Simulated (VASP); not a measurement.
# LiH (Fm-3m) in VASP: single point with PBE

Aim: the single point of LiH with PBE.

All numbers are computed with VASP 6.6.1; they aren't measurements. Logs are shortened: lines on timing, memory, paths and dates and some standing lists are left out, and cuts for length are marked.

## 1. The cell of the first run

Symmetry: Fm-3m, No. 225, cubic system. Conventional cell: a = 4.042 Å, b = 4.042 Å, c = 4.042 Å, α = 90.00°, β = 90.00°, γ = 90.00°. Within 2.7 Å of Li (site symmetry m-3m) lie 6 H at 2.02 Å. H (site symmetry m-3m) has 6 Li at 2.02 Å within 2.7 Å.

## 2. Single point, PBE (8.25 Å³/atom)

Input file INCAR:

```
SYSTEM = LiH
PREC = Accurate ; ENCUT = 750
EDIFF = 1E-6 ; ISMEAR = 0
SIGMA = 0.02 ; LREAL = .FALSE.
LASPH = .TRUE. ; NELM = 120
ALGO = Normal ; ISIF = 2
LWAVE = .FALSE. ; LCHARG = .FALSE.
GGA = PE ; NBANDS = 9
GGA_COMPAT = .FALSE.
```

Input file KPOINTS:

```
regular mesh
0
G
  10 10 10
  0 0 0
```

Input file POSCAR:

```
LiH
1.0
    0.0000000000      2.0209000000      2.0209000000
    2.0209000000      0.0000000000      2.0209000000
    2.0209000000      2.0209000000      0.0000000000
Li H
1 1
Direct
    0.0000000000      0.0000000000      0.0000000000
    0.5000000000      0.5000000000      0.5000000000
```

Potentials or basis: VASP PAW PBE potentials, release 64 (Li_sv, H).

On the command line:

```console
$ cat potpaw_PBE.64/Li_sv/POTCAR potpaw_PBE.64/H/POTCAR > POTCAR
$ mpirun -np 1 vasp_std > vasp.out
```

OUTCAR:

```text
SYSTEM = LiH
   PREC = Accurate
   ENCUT = 750
   EDIFF = 1E-6
   ISMEAR = 0
   LREAL = .FALSE.
   LASPH = .TRUE.
   NELM = 120
   ISIF = 2
   GGA = PE

 ion  position               nearest neighbor table
   1  0.000  0.000  0.000-
   2  0.500  0.500  0.500-

  LATTYP: Found a face centered cubic cell.
 ALAT       =     4.0418000000

  Lattice vectors:

 A1 = (   0.0000000000,   2.0209000000,   2.0209000000)
 A2 = (   2.0209000000,   0.0000000000,   2.0209000000)
 A3 = (   2.0209000000,   2.0209000000,   0.0000000000)

Analysis of symmetry for initial positions (statically):
=====================================================================
 Subroutine PRICEL returns:
 Original cell was already a primitive cell.

 Routine SETGRP: Setting up the symmetry group for a
 face centered cubic supercell.

 Subroutine GETGRP returns: Found 48 space group operations
 (whereof 48 operations were pure point group operations)
 out of a pool of 48 trial point group operations.

The static configuration has the point symmetry O_h .

Analysis of symmetry for dynamics (positions and initial velocities):
=====================================================================
 Subroutine PRICEL returns:
 Original cell was already a primitive cell.

 Routine SETGRP: Setting up the symmetry group for a
 face centered cubic supercell.

 Subroutine GETGRP returns: Found 48 space group operations
 (whereof 48 operations were pure point group operations)
 out of a pool of 48 trial point group operations.

The dynamic configuration has the point symmetry O_h .

 Subroutine INISYM returns: Found 48 space group operations
 (whereof 48 operations are pure point group operations),
 and found     1 'primitive' translations

----------------------------------------------------------------------------------------

                                     Primitive cell

  volume of cell :      16.5069

  direct lattice vectors                    reciprocal lattice vectors
     0.000000000  2.020900000  2.020900000    -0.247414518  0.247414518  0.247414518
     2.020900000  0.000000000  2.020900000     0.247414518 -0.247414518  0.247414518
     2.020900000  2.020900000  0.000000000     0.247414518  0.247414518 -0.247414518

  length of vectors
     2.857984188  2.857984188  2.857984188     0.428534516  0.428534516  0.428534516

  position of ions in fractional coordinates (direct lattice)
     0.000000000  0.000000000  0.000000000
     0.500000000  0.500000000  0.500000000

  ion indices of the primitive-cell ions
   primitive index   ion index
                 1           1
                 2           2

----------------------------------------------------------------------------------------

 KPOINTS: regular mesh

Automatic generation of k-mesh.
 Grid dimensions read from file:
 generate k-points for:   10   10   10

 Generating k-lattice:

  Cartesian coordinates                     Fractional coordinates (reciprocal lattice)
    -0.024741452  0.024741452  0.024741452     0.100000000  0.000000000  0.000000000
     0.024741452 -0.024741452  0.024741452     0.000000000  0.100000000  0.000000000
     0.024741452  0.024741452 -0.024741452     0.000000000  0.000000000  0.100000000

  Length of vectors
     0.042853452  0.042853452  0.042853452

  Shift w.r.t. Gamma in fractional coordinates (k-lattice)
     0.000000000  0.000000000  0.000000000

 Subroutine IBZKPT returns following result:
 ===========================================

 Found     47 irreducible k-points:

 Following reciprocal coordinates:
            Coordinates               Weight
  0.000000  0.000000  0.000000      1.000000
  0.100000  0.000000  0.000000      8.000000
  0.200000  0.000000  0.000000      8.000000
  0.300000  0.000000  0.000000      8.000000
  0.400000  0.000000  0.000000      8.000000
  0.500000  0.000000  0.000000      4.000000
[... 16 lines left out ...]
  0.300000  0.300000  0.000000      6.000000
  0.400000  0.300000  0.000000     24.000000
 [... further k-points ...]
   k-points           NKPTS =     47   k-points in BZ     NKDIM =     47   number of bands    NBANDS=      9
   number of dos      NEDOS =    301   number of ions     NIONS =      2
   total plane-waves  NPLWV =  21952
   dimension x,y,z NGX =    28 NGY =   28 NGZ =   28
   dimension x,y,z NGXF=    56 NGYF=   56 NGZF=   56
   ions per type =               1   1
   NGX,Y,Z   is equivalent  to a cutoff of  16.29, 16.29, 16.29 a.u.
   NGXF,Y,Z  is equivalent  to a cutoff of  32.57, 32.57, 32.57 a.u.
 SYSTEM =  LiH
   PREC   = accura    normal or accurate (medium, high low for compatibility)
   ISTART =      0    job   : 0-new  1-cont  2-samecut
   ICHARG =      2    charge: 1-file 2-atom 10-const
   ISPIN  =      1    spin polarized calculation?
   LNONCOLLINEAR =      F non collinear calculations
   LSORBIT =      F    spin-orbit coupling
   LASPH  =      T    aspherical Exc in radial PAW
   ENCUT  =  750.0 eV  55.12 Ry    7.42 a.u.   6.38  6.38  6.38*2*pi/ulx,y,z
   NELM   =    120;   NELMIN=  2; NELMDL= -5     # of ELM steps
   EDIFF  = 0.1E-05   stopping-criterion for ELM
   LREAL  =      F    real-space projection
   EDIFFG = 0.1E-04   stopping-criterion for IOM
   NSW    =      0    number of steps for IOM
   IBRION =     -1    ionic relax: 0-MD 1-quasi-New 2-CG
   NFREE  =      0    steps in history (QN), initial steepest desc. (CG)
   ISIF   =      2    stress and relaxation
   ISYM   =      2    0-nonsym 1-usesym 2-fastsym
   POTIM  = 0.5000    time-step for ionic-motion
   TEBEG  =    0.0;   TEEND  =   0.0 temperature during run
   PSTRESS=    0.0 pullay stress
   NELECT =       4.0000    total number of electrons
   NUPDOWN=      -1.0000    fix difference up-down
   EMIN   =  10.00;   EMAX   =-10.00  energy-range for DOS
   EFERMI =   0.00;   METHOD = LEGACY
   ISMEAR =     0;   SIGMA  =   0.02  broadening in eV -4-tet -1-fermi 0-gaus
   EFERMI_NEDOS =   21; number of points for ismear=-14 and -15
   IALGO  =     38    algorithm
   IMIX   =      4    mixing-type and parameters
     AMIX     =   0.40;   BMIX     =  1.00
     AMIX_MAG =   1.60;   BMIX_MAG =  1.00
  volume/ion in A,a.u.               =       8.25        55.70
  Fermi-wavevector in a.u.,A,eV,Ry     =   1.020642  1.928733 14.173320  1.041710
  Thomas-Fermi vector in A             =   2.154223
   LORBIT       =      0    0 simple, 1 ext, 2 COOP (PROOUT), +10 PAW based schemes
   GGA     = PE    functional components
   LHFCALC =     F    Hartree Fock is set to
   AEXX    =    0.0000 exact exchange contribution
   IVDW    =     0    specifies the selected vdW correction
   LEPSILON=     F    determine dielectric tensor
   LRPA    =     F    only Hartree local field effects (RPA)
 non-spin polarized calculation
 Gauss-broadening in eV      SIGMA  =   0.02
  energy-cutoff  :      750.00
  volume of cell :       16.51
 maximum number of plane-waves:       785
 NGX is ok and might be reduce to    28

 number of electron       3.9999999 magnetization

 Free energy of the ion-electron system (eV)
  ---------------------------------------------------
  ext. energy  EPLUGINS =         0.00000000
  ---------------------------------------------------
  free energy    TOTEN  =        -6.12555516 eV

  energy without entropy =       -6.12555516  energy(sigma->0) =       -6.12555516

 E-fermi :   0.1998     XC(G=0):  -8.4333

 val. band max:       -0.0268962550   @ k =   0.5000   0.5000   0.0000
 cond. band min:       2.9722261559   @ k =   0.5000   0.5000   0.0000
 fundamental gap:      2.9991224108
 Fermi energy:         0.1998038394

 k-point     1 :       0.0000    0.0000    0.0000
  band No.  band energies     occupation
      1     -44.3314      2.00000
      2      -5.3726      2.00000
      3      15.7368      0.00000
      4      17.6144      0.00000
      5      17.6144      0.00000
      6      17.6144      0.00000
      7      22.2845      0.00000
      8      22.2845      0.00000
      9      22.2845      0.00000

 k-point     2 :       0.1000    0.0000    0.0000
  band No.  band energies     occupation
      1     -44.3274      2.00000
      2      -5.1976      2.00000
      3      14.3357      0.00000
      4      16.6071      0.00000
      5      17.2352      0.00000
      6      17.2352      0.00000
      7      21.7190      0.00000
      8      23.1064      0.00000
      9      23.1064      0.00000

 k-point     3 :       0.2000    0.0000    0.0000
  band No.  band energies     occupation
      1     -44.3169      2.00000
      2      -4.6841      2.00000
      3      11.1683      0.00000
      4      15.3441      0.00000
      5      16.6218      0.00000
      6      16.6218      0.00000
      7      22.5356      0.00000
      8      22.8919      0.00000
      9      22.8919      0.00000

 k-point     4 :       0.3000    0.0000    0.0000
  band No.  band energies     occupation
      1     -44.3039      2.00000
      2      -3.8922      2.00000
      3       8.0779      0.00000
      4      14.3210      0.00000
      5      16.2491      0.00000
      6      16.2492      0.00000
      7      20.8589      0.00000
      8      20.8589      0.00000
      9      24.0447      0.00000

 k-point     5 :       0.4000    0.0000    0.0000
  band No.  band energies     occupation
      1     -44.2934      2.00000
      2      -3.0208      2.00000
      3       5.7547      0.00000
      4      13.6540      0.00000
      5      16.1922      0.00000
      6      16.1922      0.00000
      7      19.3835      0.00000
      8      19.3835      0.00000
      9      25.8100      0.00000

 k-point     6 :       0.5000    0.0000    0.0000
  band No.  band energies     occupation
      1     -44.2894      2.00000
      2      -2.5830      2.00000
      3       4.8242      0.00000
      4      13.4237      0.00000
      5      16.2519      0.00000
      6      16.2519      0.00000
      7      18.8062      0.00000
      8      18.8062      0.00000
      9      26.8209      0.00000
[... 169 lines left out ...]
 k-point    21 :      -0.3000    0.2000    0.0000
  band No.  band energies     occupation
      1     -44.2897      2.00000
      2      -2.6311      2.00000
      3       6.7129      0.00000
      4       9.0913      0.00000
      5      15.1168      0.00000
      6      15.5112      0.00000
      7      22.2424      0.00000
      8      25.1789      0.00000
      9      26.0250      0.00000

 k-point    22 :      -0.2000    0.2000    0.0000
  band No.  band energies     occupation
      1     -44.2996      2.00000
      2      -3.5600      2.00000
      3       9.4115      0.00000
      4       9.4794      0.00000
      5      15.7571      0.00000
      6      16.7716      0.00000
      7      21.4779      0.00000
      8      23.5657      0.00000
      9      25.2263      0.00000

 k-point    23 :       0.3000    0.3000    0.0000
  band No.  band energies     occupation
      1     -44.2953      2.00000
      2      -3.1690      2.00000
      3       8.4355      0.00000
      4      12.0715      0.00000
      5      12.0715      0.00000
      6      15.2696      0.00000
      7      17.0950      0.00000
      8      28.0551      0.00000
      9      30.5300      0.00000

 k-point    24 :       0.4000    0.3000    0.0000
  band No.  band energies     occupation
      1     -44.2872      2.00000
      2      -2.2892      2.00000
      3       6.5909      0.00000
      4      10.3329      0.00000
      5      11.6382      0.00000
      6      15.9828      0.00000
      7      17.2259      0.00000
      8      29.0830      0.00000
      9      29.5716      0.00000

 [... further k-points ...]

------------------------ aborting loop because EDIFF is reached ----------------------------------------

  FORCE on cell =-STRESS in cart. coord.  units (eV):
  Direction    XX          YY          ZZ          XY          YZ          ZX
  --------------------------------------------------------------------------------------
  -------------------------------------------------------------------------------------
  Total       -0.1119502     -0.1119502     -0.1119502     -0.0000000      0.0000000     -0.0000000
  in kB      -10.8660294    -10.8660294    -10.8660294     -0.0000000      0.0000000     -0.0000000
  external PRESSURE =     -10.8660294 kB  Pullay stress =       0.0000000 kB

 VOLUME and BASIS-vectors are now :
 -----------------------------------------------------------------------------
  energy-cutoff  :      750.00
  volume of cell :       16.51
      direct lattice vectors                 reciprocal lattice vectors
     0.000000000  2.020900000  2.020900000    -0.247414518  0.247414518  0.247414518
     2.020900000  0.000000000  2.020900000     0.247414518 -0.247414518  0.247414518
     2.020900000  2.020900000  0.000000000     0.247414518  0.247414518 -0.247414518

 POSITION                                       TOTAL-FORCE (eV/Angst)
 -----------------------------------------------------------------------------------
      0.00000      0.00000      0.00000         0.000000     -0.000000      0.000000
      2.02090      2.02090      2.02090        -0.000000      0.000000     -0.000000
 -----------------------------------------------------------------------------------
    total drift:                                0.000000      0.000000      0.000000

  FREE ENERGIE OF THE ION-ELECTRON SYSTEM (eV)
  ---------------------------------------------------
  free  energy   TOTEN  =        -6.1255551616 eV

  energy  without entropy=       -6.1255551616  energy(sigma->0) =       -6.12555516
```

Wall time 17 s (1 thread of Intel Xeon 8481C, shared host); peak memory 0.15 GiB.

Results:

```yaml
Free_energy: -6.1256 eV
Pressure: -1.1 GPa
Band_gap_on_the_k_mesh: 3.00 eV
```
